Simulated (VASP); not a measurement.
# CuO (C2/c) in VASP: single point with PBE

Aim: the single point of CuO with PBE.

Everything below comes from runs of VASP 6.6.1. Logs are shortened: lines on timing, memory, paths and dates and some standing lists are left out, and cuts for length are marked.

### 1 The cell of the first run

It takes space group C2/c (No. 15, monoclinic). Conventional cell: a = 4.673 Å, b = 3.477 Å, c = 5.119 Å, α = 90.00°, β = 98.56°, γ = 90.00°. Cu (site symmetry -1) has 4 O at 1.91 to 1.98 Å within 2.5 Å. O (site symmetry 2) has 4 Cu at 1.91 to 1.98 Å and 2 O at 2.58 Å within 2.6 Å.

### 2 Single point, PBE, collinear spin, zero start

INCAR

```
SYSTEM = CuO
  PREC = Accurate
  ENCUT = 820
  EDIFF = 1E-6
  ISMEAR = -1
  SIGMA = 0.03
  LREAL = .FALSE.
  LASPH = .TRUE.
  NELM = 200
  ALGO = Normal
  ISIF = 2
  LWAVE = .FALSE.
  LCHARG = .FALSE.
  ISPIN = 2
  MAGMOM = 0 0 0 0
  LORBIT = 11
  LMAXMIX = 4
  GGA = PE
  NBANDS = 37
  GGA_COMPAT = .FALSE.
```

KPOINTS

```
regular mesh
0
G
  7 7 4
  0 0 0
```

POSCAR

```
CuO
1.0
    2.3366000000     -1.7385000000      0.0000000000
    2.3366000000      1.7385000000      0.0000000000
   -0.7621600000      0.0000000000      5.0619400000
Cu O
2 2
Direct
    0.0000000000      0.5000000000      0.0000000000
    0.5000000000      0.0000000000      0.5000000000
    0.5483000000      0.4517000000      0.2500000000
    0.4517000000      0.5483000000      0.7500000000
```

Potentials or basis: VASP PAW PBE potentials, release 64 (Cu_sv_GW, O).

On the command line:

```sh
cat potpaw_PBE.64/Cu_sv_GW/POTCAR potpaw_PBE.64/O/POTCAR > POTCAR
mpirun -np 1 vasp_std > vasp.out
```

OUTCAR:

```text
SYSTEM = CuO
   PREC = Accurate
   ENCUT = 820
   EDIFF = 1E-6
   ISMEAR = -1
   LREAL = .FALSE.
   LASPH = .TRUE.
   NELM = 200
   ISIF = 2
   ISPIN = 2
   LORBIT = 11
   GGA = PE

 ion  position               nearest neighbor table
   1  0.000  0.500  0.000-   3 1.91   4 1.91   4 1.98   3 1.98
   2  0.500  0.000  0.500-   4 1.91   3 1.91   4 1.98   3 1.98
   3  0.548  0.452  0.250-   2 1.91   1 1.91   2 1.98   1 1.98
   4  0.452  0.548  0.750-   1 1.91   2 1.91   2 1.98   1 1.98

  LATTYP: Found a base centered monoclinic cell.
 ALAT       =     4.6732000000
 B/A-ratio  =     0.7440297869
 C/A-ratio  =     1.0953942540
 COS(beta)  =    -0.1488885587

  Lattice vectors:

 A1 = (   2.3366000000,  -1.7385000000,   0.0000000000)
 A2 = (   2.3366000000,   1.7385000000,   0.0000000000)
 A3 = (  -0.7621600000,   0.0000000000,   5.0619400000)

Analysis of symmetry for initial positions (statically):
=====================================================================
 Subroutine PRICEL returns:
 Original cell was already a primitive cell.

 Routine SETGRP: Setting up the symmetry group for a
 base centered monoclinic supercell.

 Subroutine GETGRP returns: Found  4 space group operations
 (whereof  2 operations were pure point group operations)
 out of a pool of  4 trial point group operations.

The static configuration has the point symmetry S_2 .
 The point group associated with its full space group is C_2h.

Analysis of symmetry for dynamics (positions and initial velocities):
=====================================================================
 Subroutine PRICEL returns:
 Original cell was already a primitive cell.

 Routine SETGRP: Setting up the symmetry group for a
 base centered monoclinic supercell.

 Subroutine GETGRP returns: Found  4 space group operations
 (whereof  2 operations were pure point group operations)
 out of a pool of  4 trial point group operations.

The dynamic configuration has the point symmetry S_2 .
 The point group associated with its full space group is C_2h.

Analysis of structural, dynamic, and magnetic symmetry:
=====================================================================
 Subroutine PRICEL returns:
 Original cell was already a primitive cell.

 Routine SETGRP: Setting up the symmetry group for a
 base centered monoclinic supercell.

 Subroutine GETGRP returns: Found  4 space group operations
 (whereof  2 operations were pure point group operations)
 out of a pool of  4 trial point group operations.

The overall configuration has the point symmetry S_2 .
 The point group associated with its full space group is C_2h.

 Subroutine INISYM returns: Found  4 space group operations
 (whereof  2 operations are pure point group operations),
 and found     1 'primitive' translations

----------------------------------------------------------------------------------------

                                     Primitive cell

  volume of cell :      41.1250

  direct lattice vectors                    reciprocal lattice vectors
     2.336600000 -1.738500000  0.000000000     0.213986134 -0.287604257  0.032219203
     2.336600000  1.738500000  0.000000000     0.213986134  0.287604257  0.032219203
    -0.762160000  0.000000000  5.061940000     0.000000000  0.000000000  0.197552717

  length of vectors
     2.912401382  2.912401382  5.118996428     0.359922701  0.359922701  0.197552717

  position of ions in fractional coordinates (direct lattice)
     0.000000000  0.500000000  0.000000000
     0.500000000  0.000000000  0.500000000
     0.548300000  0.451700000  0.250000000
     0.451700000  0.548300000  0.750000000

  ion indices of the primitive-cell ions
   primitive index   ion index
                 1           1
                 2           2
                 3           3
                 4           4

----------------------------------------------------------------------------------------

 KPOINTS: regular mesh

Automatic generation of k-mesh.
 Grid dimensions read from file:
 generate k-points for:    7    7    4

 Generating k-lattice:

  Cartesian coordinates                     Fractional coordinates (reciprocal lattice)
     0.030569448 -0.041086322  0.004602743     0.142857143  0.000000000  0.000000000
     0.030569448  0.041086322  0.004602743     0.000000000  0.142857143  0.000000000
     0.000000000  0.000000000  0.049388179     0.000000000  0.000000000  0.250000000

  Length of vectors
     0.051417529  0.051417529  0.049388179

  Shift w.r.t. Gamma in fractional coordinates (k-lattice)
     0.000000000  0.000000000  0.000000000

 Subroutine IBZKPT returns following result:
 ===========================================

 Found     60 irreducible k-points:

 Following reciprocal coordinates:
            Coordinates               Weight
  0.000000  0.000000  0.000000      1.000000
  0.142857 -0.000000  0.000000      4.000000
  0.285714  0.000000  0.000000      4.000000
  0.428571 -0.000000  0.000000      4.000000
  0.142857  0.142857  0.000000      2.000000
  0.285714  0.142857  0.000000      4.000000
[... 16 lines left out ...]
 -0.142857  0.000000  0.250000      4.000000
  0.142857  0.142857  0.250000      2.000000
 [... further k-points ...]
   k-points           NKPTS =     60   k-points in BZ     NKDIM =     60   number of bands    NBANDS=     37
   number of dos      NEDOS =    301   number of ions     NIONS =      4
   total plane-waves  NPLWV =  37632
   dimension x,y,z NGX =    28 NGY =   28 NGZ =   48
   dimension x,y,z NGXF=    56 NGYF=   56 NGZF=   96
   ions per type =               2   2
   NGX,Y,Z   is equivalent  to a cutoff of  15.98, 15.98, 15.59 a.u.
   NGXF,Y,Z  is equivalent  to a cutoff of  31.97, 31.97, 31.18 a.u.
 SYSTEM =  CuO
   PREC   = accura    normal or accurate (medium, high low for compatibility)
   ISTART =      0    job   : 0-new  1-cont  2-samecut
   ICHARG =      2    charge: 1-file 2-atom 10-const
   ISPIN  =      2    spin polarized calculation?
   LNONCOLLINEAR =      F non collinear calculations
   LSORBIT =      F    spin-orbit coupling
   LASPH  =      T    aspherical Exc in radial PAW
   ENCUT  =  820.0 eV  60.27 Ry    7.76 a.u.   6.80  6.80 11.95*2*pi/ulx,y,z
   NELM   =    200;   NELMIN=  2; NELMDL= -5     # of ELM steps
   EDIFF  = 0.1E-05   stopping-criterion for ELM
   LREAL  =      F    real-space projection
   EDIFFG = 0.1E-04   stopping-criterion for IOM
   NSW    =      0    number of steps for IOM
   IBRION =     -1    ionic relax: 0-MD 1-quasi-New 2-CG
   NFREE  =      0    steps in history (QN), initial steepest desc. (CG)
   ISIF   =      2    stress and relaxation
   ISYM   =      2    0-nonsym 1-usesym 2-fastsym
   POTIM  = 0.5000    time-step for ionic-motion
   TEBEG  =    0.0;   TEEND  =   0.0 temperature during run
   PSTRESS=    0.0 pullay stress
   NELECT =      50.0000    total number of electrons
   NUPDOWN=      -1.0000    fix difference up-down
   EMIN   =  10.00;   EMAX   =-10.00  energy-range for DOS
   EFERMI =   0.00;   METHOD = LEGACY
   ISMEAR =    -1;   SIGMA  =   0.03  broadening in eV -4-tet -1-fermi 0-gaus
   EFERMI_NEDOS =   21; number of points for ismear=-14 and -15
   IALGO  =     38    algorithm
   IMIX   =      4    mixing-type and parameters
     AMIX     =   0.40;   BMIX     =  1.00
     AMIX_MAG =   1.60;   BMIX_MAG =  1.00
  volume/ion in A,a.u.               =      10.28        69.38
  Fermi-wavevector in a.u.,A,eV,Ry     =   1.747281  3.301883 41.538474  3.052992
  Thomas-Fermi vector in A             =   2.818612
   LORBIT       =     11    0 simple, 1 ext, 2 COOP (PROOUT), +10 PAW based schemes
   GGA     = PE    functional components
   LHFCALC =     F    Hartree Fock is set to
   AEXX    =    0.0000 exact exchange contribution
   IVDW    =     0    specifies the selected vdW correction
   LEPSILON=     F    determine dielectric tensor
   LRPA    =     F    only Hartree local field effects (RPA)
 spin polarized calculation
  energy-cutoff  :      820.00
  volume of cell :       41.13
 maximum number of plane-waves:      2207
   NGX = 13   NGY = 13   NGZ = 23

 number of electron      49.9999979 magnetization       0.0000071

 number of electron      49.9999979 magnetization      -0.0000014

 Free energy of the ion-electron system (eV)
  ---------------------------------------------------
  ext. energy  EPLUGINS =         0.00000000
  ---------------------------------------------------
  free energy    TOTEN  =       -19.74087838 eV

  energy without entropy =      -19.73554219  energy(sigma->0) =      -19.73821028

 E-fermi :   5.6682     XC(G=0): -12.1711

 val. band max:        5.6512311993   @ k =  -0.2857   0.1429   0.5000
 cond. band min:       5.6858079213   @ k =  -0.1429   0.0000   0.2500
 fundamental gap:      0.0345767219
 Fermi energy:         5.6681726437

 spin component 1

 k-point     1 :       0.0000    0.0000    0.0000
  band No.  band energies     occupation
      1    -107.0317      1.00000
      2    -107.0310      1.00000
      3     -64.5788      1.00000
      4     -64.5759      1.00000
      5     -64.4908      1.00000
      6     -64.4850      1.00000
[... 949 lines left out ...]
     36      24.1939      0.00000
     37      25.4755      0.00000

 [... further k-points ...]

 spin component 2

 k-point     1 :       0.0000    0.0000    0.0000
  band No.  band energies     occupation
      1    -107.0317      1.00000
      2    -107.0310      1.00000
      3     -64.5788      1.00000
      4     -64.5759      1.00000
      5     -64.4908      1.00000
      6     -64.4850      1.00000
[... 949 lines left out ...]
     36      24.1939      0.00000
     37      25.4713      0.00000

 [... further k-points ...]

------------------------ aborting loop because EDIFF is reached ----------------------------------------

  FORCE on cell =-STRESS in cart. coord.  units (eV):
  Direction    XX          YY          ZZ          XY          YZ          ZX
  --------------------------------------------------------------------------------------
  -------------------------------------------------------------------------------------
  Total        1.0218276      1.9695165      1.8773465      0.0000000      0.0000000      0.5994392
  in kB       39.8090796     76.7298138     73.1389915      0.0000000      0.0000000     23.3533769
  external PRESSURE =      63.2259616 kB  Pullay stress =       0.0000000 kB

 VOLUME and BASIS-vectors are now :
 -----------------------------------------------------------------------------
  energy-cutoff  :      820.00
  volume of cell :       41.13
      direct lattice vectors                 reciprocal lattice vectors
     2.336600000 -1.738500000  0.000000000     0.213986134 -0.287604257  0.032219203
     2.336600000  1.738500000  0.000000000     0.213986134  0.287604257  0.032219203
    -0.762160000  0.000000000  5.061940000     0.000000000  0.000000000  0.197552717

 POSITION                                       TOTAL-FORCE (eV/Angst)
 -----------------------------------------------------------------------------------
      1.16830      0.86925      0.00000         0.000000      0.000000      0.000000
      0.78722     -0.86925      2.53097         0.000000      0.000000      0.000000
      2.14606     -0.16794      1.26548        -0.000000     -0.170509      0.000000
      1.76498      0.16794      3.79645         0.000000      0.170509      0.000000
 -----------------------------------------------------------------------------------
    total drift:                               -0.000000      0.000000      0.000000

  FREE ENERGIE OF THE ION-ELECTRON SYSTEM (eV)
  ---------------------------------------------------
  free  energy   TOTEN  =       -19.7408783794 eV

  energy  without entropy=      -19.7355421891  energy(sigma->0) =      -19.73821028

 total charge

# of ion       s       p       d       f       tot
--------------------------------------------------
    1        2.249   6.377   8.859   0.013  17.498
    2        2.249   6.377   8.859   0.013  17.498
    3        1.574   3.394   0.000   0.000   4.968
    4        1.574   3.394   0.000   0.000   4.968
--------------------------------------------------
tot          7.646  19.542  17.717   0.027  44.933

 magnetization (x)

# of ion       s       p       d       f       tot
--------------------------------------------------
    1       -0.000  -0.000  -0.000  -0.000  -0.000
    2       -0.000  -0.000  -0.000  -0.000  -0.000
    3        0.000   0.000   0.000   0.000   0.000
    4        0.000   0.000   0.000   0.000   0.000
--------------------------------------------------
tot          0.000  -0.000  -0.000  -0.000  -0.000
```

Run time: 6.6 min. Hardware: 1 thread of Intel Xeon Platinum 8375C at 2.90GHz (Ice Lake), shared host; peak memory 0.4 GiB.

Results:

- Free energy: -19.7409 eV
- Pressure: 6.3 GPa
- Largest force: 0.171 eV/Å
- Band gap on the k mesh: zero (filled and empty bands overlap)
- Net moment: 0.00 μB per cell
- Valence electrons inside the program's atomic spheres: Cu 17.50; O 4.97

Forces on the atoms (eV/Å):
```
Cu   0.000  0.000  0.000
Cu   0.000  0.000  0.000
O    0.000 -0.171  0.000
O    0.000  0.171  0.000
```

Stress tensor (GPa, compression positive):
```
3.98 0.00 2.34
0.00 7.67 0.00
2.34 0.00 7.31
```

Caveat: the cell stands under pressure; semilocal functionals often make such compounds metallic where correlation or magnetic order opens a gap, which also shifts bond lengths. With open d or f shells a metallic result of PBE can be an artefact of self-interaction; +U or a hybrid may open a gap.

The gap in the log of VASP goes by the Fermi energy; the results here count the filled bands.